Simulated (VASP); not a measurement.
# MgSe (lda): single point with LDA

Crystal: MgSe (lda).

```xyz
2
Lattice="0.0000 2.9358 2.9358 2.9358 0.0000 2.9358 2.9358 2.9358 0.0000" Properties=species:S:1:pos:R:3 pbc="T T T"
Mg    0.0000    0.0000    0.0000
Se    1.4679    1.4679    1.4679
```

```
Program             : VASP 6.6.1
Task                : single point
Functional          : LDA
Potentials or basis : VASP PAW LDA potentials, release 64 (Mg, Se)
Cutoff              : 600 eV
k mesh              : 8 × 8 × 8
Occupations         : gaussian, width 0.02 eV
Spin                : no spin polarisation
```

* Pressure: -0.2 GPa
* Band gap on the k mesh: 2.57 eV, direct

Levels at points of the mesh, in eV from the valence-band top:
```tsv
k point	band 2	band 3	band 4	band 5	band 6	band 7
(0.00, 0.00, 0.00)	0.00	0.00	0.00	2.57	7.08	7.08
(0.50, 0.00, 0.00)	-3.40	-0.39	-0.39	4.15	6.86	6.86
(0.50, 0.50, 0.00)	-3.10	-1.18	-1.18	3.23	4.78	10.83
```

Wall time 16 s on 1 thread of Intel(R) Xeon(R) Platinum 8488C (Sapphire Rapids), with other jobs on the host, peak memory 0.18 GiB.

Expect the measured gap to be larger: semilocal functionals such as LDA lack the derivative discontinuity.
